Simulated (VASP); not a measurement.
Set up this calculation in VASP 6.6.1, as the native input.

```
Task                   : relaxation of shape and atoms at fixed volume
Functional             : LDA
Potentials or basis    : VASP PAW LDA potentials, release 64 (Ac, Se)
Cutoff                 : 600 eV
k mesh                 : 8 × 8 × 4
Occupations            : gaussian, width 0.05 eV
Spin                   : no spin polarisation
Dipole correction      : no
Further INCAR settings : ALGO = Normal; EDIFF = 1e-07; IBRION = 2; EDIFFG = -0.01; NSW = 60; ISIF = 4
```

The structure of Ac2Se lies in POSCAR:

```
Ac2Se
1.0
    4.1447498765      0.0000000000      0.0000000000
   -2.0723749383      3.5894586854      0.0000000000
    0.0000000000      0.0000000000      7.3107583601
Ac Se
2 1
Direct
    0.3333333333      0.6666666667      0.2685513353
    0.6666666667      0.3333333333      0.7314486647
    0.0000000000      0.0000000000      0.0000000000
```

These files were run (other wordings do the same):

INCAR

```
SYSTEM = Ac2Se
PREC = Accurate
ENCUT = 600
EDIFF = 1E-7
ISMEAR = 0
SIGMA = 0.05
LREAL = .False.
LASPH = .True.
NELM = 100
ALGO = Normal
ISIF = 4
LWAVE = .False.
LCHARG = .False.
IBRION = 2
NSW = 60
EDIFFG = -0.01
```

KPOINTS

```
regular mesh
0
Gamma
  8 8 4
  0 0 0
```

Potentials or basis: VASP PAW LDA potentials, release 64 (Ac, Se).

The run is started by

```sh
$ cat potpaw_LDA.64/Ac/POTCAR potpaw_LDA.64/Se/POTCAR > POTCAR
$ mpirun -np 1 vasp_std > vasp.out
```

It gave:

```json
{
 "Energy gained by relaxing": "0.5 meV/atom",
 "Ionic steps": "5",
 "Pressure after relaxing": "0.2 GPa",
 "Band gap on the k mesh": "zero (bands 14 and 15 overlap by 0.30 eV)"
}
```

Caveat: spin-orbit coupling is left out, which moves the levels of the heavy elements.

Run time: 3 min on 1 thread of Intel(R) Xeon(R) Platinum 8375C CPU @ 2.90GHz (Ice Lake), on a shared host, peak memory 0.27 GiB.
